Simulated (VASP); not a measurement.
# TiC (Fm-3m) in VASP: single point with LDA

Aim: the single point of TiC with LDA.

Program: VASP 6.6.1. These are calculated values, not measurements. Logs are shortened: lines on timing, memory, paths and dates and some standing lists are left out, and cuts for length are marked.

## 1. The cell of the first run

It takes space group Fm-3m (No. 225, cubic). The conventional cell has a = 4.300 Å, b = 4.300 Å, c = 4.300 Å, α = 90.00°, β = 90.00°, γ = 90.00°. Ti (site symmetry m-3m) has 6 C at 2.15 Å within 2.8 Å. Within 2.8 Å of C (site symmetry m-3m) lie 6 Ti at 2.15 Å.

## 2. Single point, LDA

INCAR

```
SYSTEM = TiC
  PREC = Accurate
  ENCUT = 600
  EDIFF = 1E-6
  ISMEAR = 0
  SIGMA = 0.1
  LREAL = .FALSE.
  LASPH = .TRUE.
  NELM = 120
  ALGO = Normal
  ISIF = 2
  LWAVE = .FALSE.
  LCHARG = .FALSE.
  NBANDS = 15
  GGA_COMPAT = .FALSE.
```

KPOINTS

```
regular mesh
0
G
  8 8 8
  0 0 0
```

POSCAR

```
TiC
1.0
    0.0000000000      2.1500000000      2.1500000000
    2.1500000000      0.0000000000      2.1500000000
    2.1500000000      2.1500000000      0.0000000000
Ti C
1 1
Direct
    0.0000000000      0.0000000000      0.0000000000
    0.5000000000      0.5000000000      0.5000000000
```

Potentials or basis: VASP PAW LDA potentials, release 64 (Ti_sv, C).

Run with:

```sh
$ cat potpaw_LDA.64/Ti_sv/POTCAR potpaw_LDA.64/C/POTCAR > POTCAR
$ mpirun -np 1 vasp_std > vasp.out
```

OUTCAR:

```text
SYSTEM = TiC
   PREC = Accurate
   ENCUT = 600
   EDIFF = 1E-6
   ISMEAR = 0
   LREAL = .FALSE.
   LASPH = .TRUE.
   NELM = 120
   ISIF = 2

 ion  position               nearest neighbor table
   1  0.000  0.000  0.000-   2 2.15   2 2.15   2 2.15   2 2.15   2 2.15   2 2.15
   2  0.500  0.500  0.500-   1 2.15   1 2.15   1 2.15   1 2.15   1 2.15   1 2.15

  LATTYP: Found a face centered cubic cell.
 ALAT       =     4.3000000000

  Lattice vectors:

 A1 = (   0.0000000000,   2.1500000000,   2.1500000000)
 A2 = (   2.1500000000,   0.0000000000,   2.1500000000)
 A3 = (   2.1500000000,   2.1500000000,   0.0000000000)

Analysis of symmetry for initial positions (statically):
=====================================================================
 Subroutine PRICEL returns:
 Original cell was already a primitive cell.

 Routine SETGRP: Setting up the symmetry group for a
 face centered cubic supercell.

 Subroutine GETGRP returns: Found 48 space group operations
 (whereof 48 operations were pure point group operations)
 out of a pool of 48 trial point group operations.

The static configuration has the point symmetry O_h .

Analysis of symmetry for dynamics (positions and initial velocities):
=====================================================================
 Subroutine PRICEL returns:
 Original cell was already a primitive cell.

 Routine SETGRP: Setting up the symmetry group for a
 face centered cubic supercell.

 Subroutine GETGRP returns: Found 48 space group operations
 (whereof 48 operations were pure point group operations)
 out of a pool of 48 trial point group operations.

The dynamic configuration has the point symmetry O_h .

 Subroutine INISYM returns: Found 48 space group operations
 (whereof 48 operations are pure point group operations),
 and found     1 'primitive' translations

----------------------------------------------------------------------------------------

                                     Primitive cell

  volume of cell :      19.8767

  direct lattice vectors                    reciprocal lattice vectors
     0.000000000  2.150000000  2.150000000    -0.232558140  0.232558140  0.232558140
     2.150000000  0.000000000  2.150000000     0.232558140 -0.232558140  0.232558140
     2.150000000  2.150000000  0.000000000     0.232558140  0.232558140 -0.232558140

  length of vectors
     3.040559159  3.040559159  3.040559159     0.402802513  0.402802513  0.402802513

  position of ions in fractional coordinates (direct lattice)
     0.000000000  0.000000000  0.000000000
     0.500000000  0.500000000  0.500000000

  ion indices of the primitive-cell ions
   primitive index   ion index
                 1           1
[... 87 lines left out ...]
   EFERMI =   0.00;   METHOD = LEGACY
   ISMEAR =     0;   SIGMA  =   0.10  broadening in eV -4-tet -1-fermi 0-gaus
   EFERMI_NEDOS =   21; number of points for ismear=-14 and -15
   IALGO  =     38    algorithm
   IMIX   =      4    mixing-type and parameters
     AMIX     =   0.40;   BMIX     =  1.00
     AMIX_MAG =   1.60;   BMIX_MAG =  1.00
  volume/ion in A,a.u.               =       9.94        67.07
  Fermi-wavevector in a.u.,A,eV,Ry     =   1.522882  2.877830 31.554234  2.319171
  Thomas-Fermi vector in A             =   2.631401
   LORBIT       =      0    0 simple, 1 ext, 2 COOP (PROOUT), +10 PAW based schemes
   GGA     = CA    functional components
   LHFCALC =     F    Hartree Fock is set to
   AEXX    =    0.0000 exact exchange contribution
   IVDW    =     0    specifies the selected vdW correction
   LEPSILON=     F    determine dielectric tensor
   LRPA    =     F    only Hartree local field effects (RPA)
 non-spin polarized calculation
 Gauss-broadening in eV      SIGMA  =   0.10
  energy-cutoff  :      600.00
  volume of cell :       19.88
 maximum number of plane-waves:       684
   NGX = 13   NGY = 13   NGZ = 13

 number of electron      16.0000003 magnetization

 Free energy of the ion-electron system (eV)
  ---------------------------------------------------
  ext. energy  EPLUGINS =         0.00000000
  ---------------------------------------------------
  free energy    TOTEN  =       -20.52801733 eV

  energy without entropy =      -20.52621952  energy(sigma->0) =      -20.52711842

 E-fermi :   9.4424     XC(G=0): -13.0889

 val. band max:        9.2677073413   @ k =   0.3750   0.3750   0.0000
 cond. band min:       9.4573991029   @ k =   0.1250   0.1250   0.0000
 fundamental gap:      0.1896917616
 Fermi energy:         9.4423564890

 k-point     1 :       0.0000    0.0000    0.0000
  band No.  band energies     occupation
      1     -46.3231      2.00000
      2     -22.7174      2.00000
      3     -22.7174      2.00000
      4     -22.7174      2.00000
      5      -2.8144      2.00000
      6      10.1305      0.00000
      7      10.1305      0.00000
      8      10.1305      0.00000
      9      11.2122      0.00000
     10      11.2122      0.00000
     11      11.2122      0.00000
     12      11.2520      0.00000
     13      11.2520      0.00000
     14      20.4242      0.00000
[... 401 lines left out ...]
      2     -23.1907      2.00000
      3     -22.9158      2.00000
      4     -22.8189      2.00000
      5       0.4638      2.00000
      6       4.5853      2.00000
      7       6.4635      2.00000
      8       6.9501      2.00000
      9      12.1419      0.00000
     10      12.2874      0.00000
     11      13.3616      0.00000
     12      16.1234      0.00000
     13      16.4978      0.00000
     14      20.6669      0.00000
     15      23.9274      0.00000

 [... further k-points ...]

------------------------ aborting loop because EDIFF is reached ----------------------------------------

  FORCE on cell =-STRESS in cart. coord.  units (eV):
  Direction    XX          YY          ZZ          XY          YZ          ZX
  --------------------------------------------------------------------------------------
  -------------------------------------------------------------------------------------
  Total       -0.8427041     -0.8427041     -0.8427041     -0.0000000      0.0000000     -0.0000000
  in kB      -67.9266673    -67.9266673    -67.9266673     -0.0000000      0.0000000     -0.0000000
  external PRESSURE =     -67.9266673 kB  Pullay stress =       0.0000000 kB

 VOLUME and BASIS-vectors are now :
 -----------------------------------------------------------------------------
  energy-cutoff  :      600.00
  volume of cell :       19.88
      direct lattice vectors                 reciprocal lattice vectors
     0.000000000  2.150000000  2.150000000    -0.232558140  0.232558140  0.232558140
     2.150000000  0.000000000  2.150000000     0.232558140 -0.232558140  0.232558140
     2.150000000  2.150000000  0.000000000     0.232558140  0.232558140 -0.232558140

 POSITION                                       TOTAL-FORCE (eV/Angst)
 -----------------------------------------------------------------------------------
      0.00000      0.00000      0.00000        -0.000000      0.000000     -0.000000
      2.15000      2.15000      2.15000         0.000000     -0.000000      0.000000
 -----------------------------------------------------------------------------------
    total drift:                                0.000000     -0.000000     -0.000000

  FREE ENERGIE OF THE ION-ELECTRON SYSTEM (eV)
  ---------------------------------------------------
  free  energy   TOTEN  =       -20.5280173270 eV

  energy  without entropy=      -20.5262195170  energy(sigma->0) =      -20.52711842
```

OSZICAR:

```text
N       E                     dE             d eps       ncg     rms          rms(c)
DAV:   1     0.128997897836E+03    0.12900E+03   -0.88298E+03   870   0.144E+03
DAV:   2    -0.179287960385E+02   -0.14693E+03   -0.13715E+03   933   0.359E+02
DAV:   3    -0.257697941063E+02   -0.78410E+01   -0.77154E+01  1111   0.813E+01
DAV:   4    -0.260319392932E+02   -0.26215E+00   -0.26185E+00  1112   0.135E+01
DAV:   5    -0.260363839381E+02   -0.44446E-02   -0.44436E-02  1077   0.158E+00    0.184E+01
DAV:   6    -0.212350022716E+02    0.48014E+01   -0.11718E+01  1219   0.564E+01    0.700E+00
DAV:   7    -0.205792235237E+02    0.65578E+00   -0.21215E+00  1034   0.212E+01    0.504E+00
DAV:   8    -0.205478584890E+02    0.31365E-01   -0.11327E-01   962   0.356E+00    0.340E+00
DAV:   9    -0.205316604218E+02    0.16198E-01   -0.93676E-02  1153   0.389E+00    0.734E-01
DAV:  10    -0.205302616070E+02    0.13988E-02   -0.10457E-02  1090   0.134E+00    0.635E-01
DAV:  11    -0.205281259152E+02    0.21357E-02   -0.32743E-03   996   0.855E-01    0.165E-01
DAV:  12    -0.205280303115E+02    0.95604E-04   -0.26524E-04  1116   0.185E-01    0.430E-02
DAV:  13    -0.205280174096E+02    0.12902E-04   -0.37416E-05   996   0.539E-02    0.688E-03
DAV:  14    -0.205280173270E+02    0.82513E-07   -0.11920E-06   813   0.117E-02
   1 F= -.20528017E+02 E0= -.20527118E+02  d E =-.179781E-02
```

Wall time 5.8 s (1 thread of Intel Xeon (Emerald Rapids), shared host); peak memory 0.13 GiB.

Results:

```
Free energy            : -20.5280 eV
Pressure               : -6.8 GPa
Band gap on the k mesh : zero (bands 8 and 9 overlap by 1.05 eV)
```

Levels at points of the mesh, in eV from the Fermi level:
| k point | band 4 | band 5 | band 6 | band 7 | band 8 | band 9 | band 10 | band 11 | band 12 | band 13 |
| --- | --- | --- | --- | --- | --- | --- | --- | --- | --- | --- |
| (0.00, 0.00, 0.00) | -32.16 | -12.26 | 0.69 | 0.69 | 0.69 | 1.77 | 1.77 | 1.77 | 1.81 | 1.81 |
| (0.50, 0.00, 0.00) | -32.21 | -8.61 | -5.87 | -2.91 | -2.91 | 3.01 | 3.01 | 4.24 | 8.43 | 8.43 |
| (0.50, 0.50, 0.00) | -32.35 | -9.96 | -3.33 | -1.69 | 0.06 | 0.06 | 2.85 | 3.63 | 3.63 | 6.13 |

Caveat: the cell stands under tension.

The gap in the log of VASP goes by the Fermi energy; the results here count the filled bands.